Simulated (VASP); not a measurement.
# KCl (Fm-3m) in VASP: G0W0 quasiparticle levels with PBE

Aim: the G0W0 quasiparticle levels of KCl with PBE.

Everything below comes from runs of VASP 6.6.1. Logs are shortened: lines on timing, memory, paths and dates and some standing lists are left out, and cuts for length are marked.

### Step 1. The cell of the first run

The structure is cubic, space group Fm-3m (No. 225). Conventional cell: a = 6.290 Å, b = 6.290 Å, c = 6.290 Å, α = 90.00°, β = 90.00°, γ = 90.00°. K (site symmetry m-3m) has 6 Cl at 3.14 Å within 4.1 Å. Within 4.1 Å of Cl (site symmetry m-3m) lie 6 K at 3.14 Å.

### Step 2. G0W0 quasiparticle levels, PBE

POSCAR

```
KCl
1.0
    0.0000000000      3.1448471155      3.1448471155
    3.1448471155      0.0000000000      3.1448471155
    3.1448471155      3.1448471155      0.0000000000
K Cl
1 1
Direct
    0.0000000000      0.0000000000      0.0000000000
    0.5000000000      0.5000000000      0.5000000000
```

INCAR.step1

```
ALGO     = Normal         # electronic algorithm
EDIFF    = 1E-8           # SCF threshold, eV
ENCUT    = 500            # plane-wave cutoff, eV
GGA      = PE             # functional
ISMEAR   = 0              # smearing method
LASPH    = T              # aspherical terms in the spheres
LCHARG   = F              # write CHGCAR
LREAL    = F              # projectors in reciprocal space
LWAVE    = T              # write WAVECAR
NELM     = 60             # most SCF steps
PREC     = Accurate       # precision mode
SIGMA    = 0.01           # smearing width, eV
```

INCAR.step2

```
ALGO     = Exact          # electronic algorithm
EDIFF    = 1E-8           # SCF threshold, eV
ENCUT    = 500            # plane-wave cutoff, eV
GGA      = PE             # functional
ISMEAR   = 0              # smearing method
ISTART   = 1            
LASPH    = T              # aspherical terms in the spheres
LCHARG   = F              # write CHGCAR
LOPTICS  = T              # frequency-dependent dielectric function
LREAL    = F              # projectors in reciprocal space
LWAVE    = T              # write WAVECAR
NBANDS   = 90             # bands
NELM     = 1              # most SCF steps
PREC     = Accurate       # precision mode
SIGMA    = 0.01           # smearing width, eV
```

INCAR.step3

```
ALGO     = EVGW0          # electronic algorithm
EDIFF    = 1E-8           # SCF threshold, eV
ENCUT    = 500            # plane-wave cutoff, eV
ENCUTGW  = 150.0          # cutoff of the response function
GGA      = PE             # functional
ISMEAR   = 0              # smearing method
ISTART   = 1            
LASPH    = T              # aspherical terms in the spheres
LCHARG   = F              # write CHGCAR
LREAL    = F              # projectors in reciprocal space
LWAVE    = F              # write WAVECAR
NBANDS   = 90             # bands
NBANDSGW = 16           
NELMGW   = 1            
NOMEGA   = 48             # frequency points
PREC     = Accurate       # precision mode
PRECFOCK = Fast         
SIGMA    = 0.01           # smearing width, eV
```

KPOINTS

```
k-points
0
Gamma
  4 4 4
```

Potentials or basis: VASP PAW PBE potentials, release 64 (K_sv_GW, Cl_GW).

On the command line:

```console
> cat potpaw_PBE.64/K_sv_GW/POTCAR potpaw_PBE.64/Cl_GW/POTCAR > POTCAR
> cp INCAR.step1 INCAR
> mpirun -np 1 vasp_std > vasp.out
> cp INCAR.step2 INCAR
> mpirun -np 1 vasp_std > vasp.out
> cp INCAR.step3 INCAR
> mpirun -np 1 vasp_std > vasp.out
```

OUTCAR:

```text
EDIFF = 1E-8
   ENCUT = 500
   ENCUTGW = 150.0
   GGA = PE
   ISMEAR = 0
   ISTART = 1
   LASPH = T
   LREAL = F
   NELMGW = 1
   PREC = Accurate
   PRECFOCK = Fast

 ion  position               nearest neighbor table
   1  0.000  0.000  0.000-
   2  0.500  0.500  0.500-

  LATTYP: Found a face centered cubic cell.
 ALAT       =     6.2896942310

  Lattice vectors:

 A1 = (   0.0000000000,   3.1448471155,   3.1448471155)
 A2 = (   3.1448471155,   0.0000000000,   3.1448471155)
 A3 = (   3.1448471155,   3.1448471155,   0.0000000000)

Analysis of symmetry for initial positions (statically):
=====================================================================
 Subroutine PRICEL returns:
 Original cell was already a primitive cell.

 Routine SETGRP: Setting up the symmetry group for a
 face centered cubic supercell.

 Subroutine GETGRP returns: Found 48 space group operations
 (whereof 48 operations were pure point group operations)
 out of a pool of 48 trial point group operations.

The static configuration has the point symmetry O_h .

Analysis of symmetry for dynamics (positions and initial velocities):
=====================================================================
 Subroutine PRICEL returns:
 Original cell was already a primitive cell.

 Routine SETGRP: Setting up the symmetry group for a
 face centered cubic supercell.

 Subroutine GETGRP returns: Found 48 space group operations
 (whereof 48 operations were pure point group operations)
 out of a pool of 48 trial point group operations.

The dynamic configuration has the point symmetry O_h .

 Subroutine INISYM returns: Found 48 space group operations
 (whereof 48 operations are pure point group operations),
 and found     1 'primitive' translations

----------------------------------------------------------------------------------------

                                     Primitive cell

[... 44 lines left out ...]

 Following reciprocal coordinates:
            Coordinates               Weight
  0.000000  0.000000  0.000000      1.000000
  0.250000  0.000000  0.000000      8.000000
  0.500000  0.000000  0.000000      4.000000
  0.250000  0.250000  0.000000      6.000000
  0.500000  0.250000  0.000000     24.000000
 -0.250000  0.250000  0.000000     12.000000
  0.500000  0.500000  0.000000      3.000000
 -0.250000  0.500000  0.250000      6.000000
   k-points           NKPTS =      8   k-points in BZ     NKDIM =     64   number of bands    NBANDS=     90
   number of dos      NEDOS =    301   number of ions     NIONS =      2
   total plane-waves  NPLWV =  32768
   dimension x,y,z NGX =    32 NGY =   32 NGZ =   32
   dimension x,y,z NGXF=    64 NGYF=   64 NGZF=   64
   ions per type =               1   1
   NGX,Y,Z   is equivalent  to a cutoff of  11.96, 11.96, 11.96 a.u.
   NGXF,Y,Z  is equivalent  to a cutoff of  23.92, 23.92, 23.92 a.u.
 SYSTEM =  unknown system
   PREC   = accura    normal or accurate (medium, high low for compatibility)
   ISTART =      1    job   : 0-new  1-cont  2-samecut
   ICHARG =      0    charge: 1-file 2-atom 10-const
   ISPIN  =      1    spin polarized calculation?
   LNONCOLLINEAR =      F non collinear calculations
   LSORBIT =      F    spin-orbit coupling
   LASPH  =      T    aspherical Exc in radial PAW
   ENCUT  =  500.0 eV  36.75 Ry    6.06 a.u.   8.11  8.11  8.11*2*pi/ulx,y,z
   NELM   =     60;   NELMIN=  2; NELMDL=  0     # of ELM steps
   EDIFF  = 0.1E-07   stopping-criterion for ELM
   LREAL  =      F    real-space projection
   EDIFFG = 0.1E-06   stopping-criterion for IOM
   NSW    =      0    number of steps for IOM
   IBRION =     -1    ionic relax: 0-MD 1-quasi-New 2-CG
   NFREE  =      0    steps in history (QN), initial steepest desc. (CG)
   ISIF   =      0    stress and relaxation
   ISYM   =      3    0-nonsym 1-usesym 2-fastsym
   POTIM  = 0.5000    time-step for ionic-motion
   TEBEG  =    0.0;   TEEND  =   0.0 temperature during run
   PSTRESS=    0.0 pullay stress
   NELECT =      16.0000    total number of electrons
   NUPDOWN=      -1.0000    fix difference up-down
   EMIN   =  10.00;   EMAX   =-10.00  energy-range for DOS
   EFERMI =   0.00;   METHOD = LEGACY
   ISMEAR =     0;   SIGMA  =   0.01  broadening in eV -4-tet -1-fermi 0-gaus
   EFERMI_NEDOS =   21; number of points for ismear=-14 and -15
   IALGO  =     38    algorithm
   IMIX   =      4    mixing-type and parameters
     AMIX     =   0.40;   BMIX     =  1.00
     AMIX_MAG =   1.60;   BMIX_MAG =  1.00
  volume/ion in A,a.u.               =      31.10       209.89
  Fermi-wavevector in a.u.,A,eV,Ry     =   1.041131  1.967452 14.748080  1.083953
  Thomas-Fermi vector in A             =   2.175738
   LORBIT       =      0    0 simple, 1 ext, 2 COOP (PROOUT), +10 PAW based schemes
   GGA     = PE    functional components
   LHFCALC =     T    Hartree Fock is set to
   PRECFOCK=fast      Normal, Fast or Accurate (Low or Medium for compatibility)
   ENCUT4O =  -1.0   cutoff for four orbital integrals eV
   NKREDX  =     1    reduce k-point grid by
   NKREDY  =     1    reduce k-point grid by
   NKREDZ  =     1    reduce k-point grid by
   AEXX    =    1.0000 exact exchange contribution
   HFSCREEN=    0.0000 screening length (either q_TF or 0.3 A-1)
   HFSCREENC=   0.0000 screening length for correlation (either q_TF or 0.3 A-1)
   ENCUTFOCK=  -1.0 apply spherical cutoff to Coloumb kernel
   IVDW    =     0    specifies the selected vdW correction
   LEPSILON=     F    determine dielectric tensor
   LRPA    =     F    only Hartree local field effects (RPA)
   LRPAFORCE           =     F    calculate RPA forces
   ENCUTGW             = 150.0    cutoff for response function in eV
   ENCUTGWSOFT         = 120.0    soft cutoff for Coulomb kernel in GW response function in eV
   ENCUTLF             =  -1.0    cutoff for local field effects
   NELMGW              =     1    number of iterations in solving QP/BSE equation
   NELMHF              =     1    number of iterations in the inner HF iteration
   NKREDLFX            =     1    NKREDLFY  =   1   NKREDLFZ  =   1
 non-spin polarized calculation
 Gauss-broadening in eV      SIGMA  =   0.01
  energy-cutoff  :      500.00
  volume of cell :       62.21
 maximum number of plane-waves:      1604
  NGX = 18; NGY = 18; NGZ = 18
   NGX = 17   NGY = 17   NGZ = 17
 maximum number of plane-waves:       268
 NGX is ok and might be reduce to    18

 QP shifts <psi_nk| G(iteration)W_0 |psi_nk>: iteration 1
 for sc-GW calculations column KS-energies equals QP-energies in previous step
 and V_xc(KS)=  KS-energies - (<T + V_ion + V_H > + <T+V_H+V_ion>^1  + <V_x>^1)

 k-point   1 :       0.0000    0.0000    0.0000
  band No.  KS-energies  QP-energies   sigma(KS)   V_xc(KS)     V^pw_x(r,r')   Z            occupation Imag(sigma)

      1     -27.8198     -29.6232     -21.3706     -18.5123     -30.7364       0.6309       2.0000       0.7403
      2     -12.7530     -14.1874     -17.1361     -15.1911     -24.3594       0.7375       2.0000       1.3390
      3     -11.2805     -14.3414     -21.5928     -17.8350     -24.6921       0.8145       2.0000       0.1250
      4     -11.2805     -14.3414     -21.5928     -17.8350     -24.6921       0.8145       2.0000       0.1250
      5     -11.2805     -14.3414     -21.5928     -17.8350     -24.6921       0.8145       2.0000       0.1250
      6      -0.6321      -2.4544     -16.4832     -14.1932     -18.6387       0.7958       2.0000       0.1032
[... 135 lines left out ...]
      2     -12.7493     -14.2895     -17.4173     -15.3536     -24.3903       0.7463       2.0000       1.2538
      3     -11.3798     -14.4359     -21.3958     -17.6165     -24.5060       0.8087       2.0000       0.1383
      4     -11.3798     -14.4359     -21.3958     -17.6165     -24.5060       0.8087       2.0000       0.1383
      5     -11.1915     -14.0922     -21.4039     -17.8064     -24.7347       0.8063       2.0000       0.1802
      6      -1.1196      -3.0281     -15.8686     -13.4569     -18.0411       0.7914       2.0000       0.1109
[... 8 lines left out ...]
     15      11.3432      13.1381      -7.5828      -9.7275      -4.3528       0.8369       0.0000      -0.1202
     16      12.0931      14.1689      -7.8477     -10.3813      -4.4003       0.8193       0.0000      -0.1685
```

OUTCAR.step1:

```text
EDIFF = 1E-8
   ENCUT = 500
   GGA = PE
   ISMEAR = 0
   LASPH = T
[... 321 lines left out ...]
 -----------------------------------------------------------------------------------
      0.00000      0.00000      0.00000        -0.000000     -0.000000     -0.000000
      3.14485      3.14485      3.14485         0.000000      0.000000      0.000000
 -----------------------------------------------------------------------------------
    total drift:                                0.000000     -0.000000     -0.000000

  FREE ENERGIE OF THE ION-ELECTRON SYSTEM (eV)
  ---------------------------------------------------
  free  energy   TOTEN  =        -9.2739423674 eV

  energy  without entropy=       -9.2739423674  energy(sigma->0) =       -9.27394237
```

OUTCAR.step2:

```text
EDIFF = 1E-8
   ENCUT = 500
   GGA = PE
   ISMEAR = 0
[... 720 lines left out ...]
  --------------------------------------------------------------------------------------------------------------
     0.00000     2.56959     2.56959     2.56959     0.00000     0.00000     0.00000
     1.16417     2.59270     2.59270     2.59270     0.00000     0.00000     0.00000
     2.32833     2.66940     2.66940     2.66940     0.00000     0.00000     0.00000
     3.49250     2.82732     2.82732     2.82732     0.00000     0.00000     0.00000
     4.65666     3.18766     3.18766     3.18766     0.00000     0.00000     0.00000
     5.82083     3.64059     3.64059     3.64059    -0.00000     0.00000     0.00000
[... 92 lines left out ...]
   114.08822     0.97661     0.97661     0.97661    -0.00000     0.00000    -0.00000
   115.25238     0.97711     0.97711     0.97711    -0.00000     0.00000    -0.00000
```

Wall time 5 min (1 thread of Intel Xeon 8259CL, shared host); peak memory 0.63 GiB.

What came out:

```
Quasiparticle gap                                   : 7.82 eV
Least direct quasiparticle gap                      : 7.82 eV
Band gap of the starting levels on the mesh         : 5.19 eV
Least direct gap of the starting levels on the mesh : 5.19 eV
```

Caveat: the k points lie up to 0.43 Å⁻¹ apart; bands, screening cutoff and mesh are small and nothing is extrapolated, so the quasiparticle values aren't converged.
